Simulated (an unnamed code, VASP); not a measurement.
**Sn2TeAs2 in VASP and in the unnamed code**

```
CELL_PARAMETERS angstrom
4.14423 0.00000 0.00000
0.00000 4.14423 0.00000
0.00000 0.00000 8.84895
ATOMIC_POSITIONS crystal
Sn 0.50000 0.50000 0.37668
Sn 0.00000 0.00000 0.94263
Te 0.00000 0.00000 0.29441
As 0.00000 0.00000 0.64016
As 0.50000 0.50000 0.68912
```

Alike in both runs: task relaxation of cell and atoms; functional PBE; k mesh 10 × 10 × 4; occupations gaussian, width 0.1 eV; no spin polarisation.

```csv
,VASP,unnamed code
version,VASP 6.6.1,unnamed code
potentials or method,"VASP PAW PBE potentials, release 64 (Sn_d, Te, As)","scalar-relativistic, plane waves, PAW"
plane-wave cutoff (eV),600,420
valence electrons in the cell,44,74
```

|  | VASP | unnamed code | unnamed code less VASP |
| --- | --- | --- | --- |
| gap on the k mesh at the Fermi level, each at its own relaxed structure (eV) | none | none | - |
| relaxed volume (Å³/atom) | 32.15 | 29.89 | -2.259 |
| relaxed length of the cell vector where the two differ most in proportion (Å) | 3.830 | 3.730 | -0.1002 |

A gap of «none» marks a metal or a gap that the smearing closes. One of these differences is far larger than is usual between the two programs; its cause wasn't traced. VASP's potentials hold 44 valence electrons a cell and the unnamed code's 74, so a difference there can come from the potentials and not from the codes.

Neither program's run includes spin-orbit coupling.

Time and hardware:

|  | VASP | unnamed code |
| --- | --- | --- |
| wall time | not given | 15 min |
| run on | 1 core | 1 thread |
| processor | Intel Xeon Platinum 8488C (Sapphire Rapids) | Arm Neoverse V1 |
| launch command | `mpirun -np 1 vasp_std > vasp.out` | `dft run input.yaml --threads 1 --pin off --max-ram 2560MiB --backend cpu --events-out ev --progress --plain --runs-dir out` |

Each run was timed once on a shared host, so it is rough. The unnamed code's time covers its whole relaxation, of 17 steps. The unnamed code was a development build. These times show the scale of the cost.
